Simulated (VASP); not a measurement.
Here is a VASP 6.6.1 calculation.

The input INCAR:

```
PREC     = Accurate       # precision mode
ENCUT    = 520            # plane-wave cutoff, eV
EDIFF    = 1E-6           # SCF threshold, eV
ISMEAR   = -1             # smearing method
SIGMA    = 0.01           # smearing width, eV
LREAL    = Auto         
LASPH    = T              # aspherical terms in the spheres
NELM     = 120            # most SCF steps
ALGO     = Normal         # electronic algorithm
ISIF     = 2              # what is computed and relaxed
LWAVE    = F              # write WAVECAR
LCHARG   = F              # write CHGCAR
GGA      = PE             # functional
NBANDS   = 89             # bands
NELECT   = 136.0        
GGA_COMPAT= F
```

Contents of KPOINTS:

```
Automatic mesh
0
Gamma
  1 1 1
```

POSCAR

```
Mg16O17
1.0
   -4.2543812300      4.2543812300      4.2543812300
    4.2543812300     -4.2543812300      4.2543812300
    4.2543812300      4.2543812300     -4.2543812300
Mg O
16 17
Direct
   -0.0094886889     -0.0096398272      0.0054541422
    0.0005219325      0.2413937408      0.7499564161
   -0.0045053555      0.4972021513      0.4994493641
    0.0128345339      0.7623712650      0.2759522329
    0.2415230193      0.0004886727      0.7500044842
    0.2816854991      0.2815740845      0.5052859356
    0.2366627356      0.4900009866      0.2259067648
    0.2477612943      0.7498325438      0.0043358832
    0.4973548174     -0.0046120691      0.4994264466
    0.4903022055      0.2364575353      0.2260436825
    0.5218904654      0.5217918611     -0.0080898956
    0.4858165943      0.7683495727      0.7535916098
    0.7626272364      0.0126302739      0.2759425958
    0.7500093028      0.2476689189      0.0043575079
    0.7683728428      0.4857753427      0.7536817522
    0.7331068448      0.7329671065      0.4980772492
    0.0017410287      0.0016105750      0.5211180851
    0.0002405755      0.2600659039      0.2557330764
   -0.0033052985      0.4959683644      0.0034753585
   -0.0058938066      0.7451539551      0.7515094034
    0.2602612319      0.0000982517      0.2557557589
    0.2300649488      0.2299594106     -0.0227518398
    0.2099829450      0.4982407277      0.7525652561
    0.2443744328      0.7450399550      0.4998665811
    0.4961274944     -0.0034590224      0.0034516183
    0.4984186619      0.2100013966      0.7525797118
    0.4672319880      0.4670203239      0.3981487338
    0.4961688636      0.7564231614      0.2471708442
    0.7452539696     -0.0060255531      0.7514851931
    0.7451503118      0.2442054306      0.4998391975
    0.7565832317      0.4959878737      0.2471764854
    0.8166561275      0.8163938096      0.0959551996
    0.5489335285      0.5490058069      0.7469548045
```

Potentials or basis: VASP PAW PBE potentials, release 64 (Mg, O).

Launch:

```console
$ cat potpaw_PBE.64/Mg/POTCAR potpaw_PBE.64/O/POTCAR > POTCAR
$ mpirun -np 1 vasp_gam > vasp.out
```

Predict the largest force.

0.789 eV/Å.

Forces in eV/Å, atoms in the order of the input:
```
Mg   0.046  0.046  0.201
Mg   0.026 -0.009 -0.004
Mg   0.016 -0.002  0.004
Mg  -0.074 -0.033  0.034
Mg  -0.012  0.027 -0.003
Mg  -0.042 -0.042 -0.089
Mg   0.038  0.062  0.037
Mg   0.000 -0.022  0.004
Mg  -0.002  0.017  0.003
Mg   0.064  0.032  0.038
Mg  -0.035 -0.034  0.032
Mg  -0.097  0.051  0.038
Mg  -0.032 -0.076  0.033
Mg  -0.023  0.000  0.003
Mg   0.055 -0.104  0.035
Mg  -0.088 -0.088  0.320
O   -0.015 -0.012 -0.071
O    0.016  0.021  0.068
O    0.025 -0.001 -0.017
O    0.068 -0.085 -0.047
O    0.021  0.014  0.068
O    0.043  0.045 -0.063
O    0.136 -0.147 -0.181
O   -0.019 -0.010 -0.018
O    0.003  0.023 -0.016
O   -0.149  0.137 -0.180
O    0.141  0.143  0.244
O   -0.017 -0.023  0.063
O   -0.084  0.068 -0.046
O   -0.006 -0.020 -0.019
O   -0.022 -0.016  0.063
O   -0.041 -0.040  0.250
O    0.057  0.075 -0.783
```

Caveat: the k points lie up to 1.04 Å⁻¹ apart; the cell carries a net charge on a neutralising background, which shifts energy and pressure.

Run time: the PBE single point behind this (33 atoms in its input) took 49 s on one MPI rank of Intel Xeon 6975P-C (Granite Rapids). The host was shared, so the time is rough.
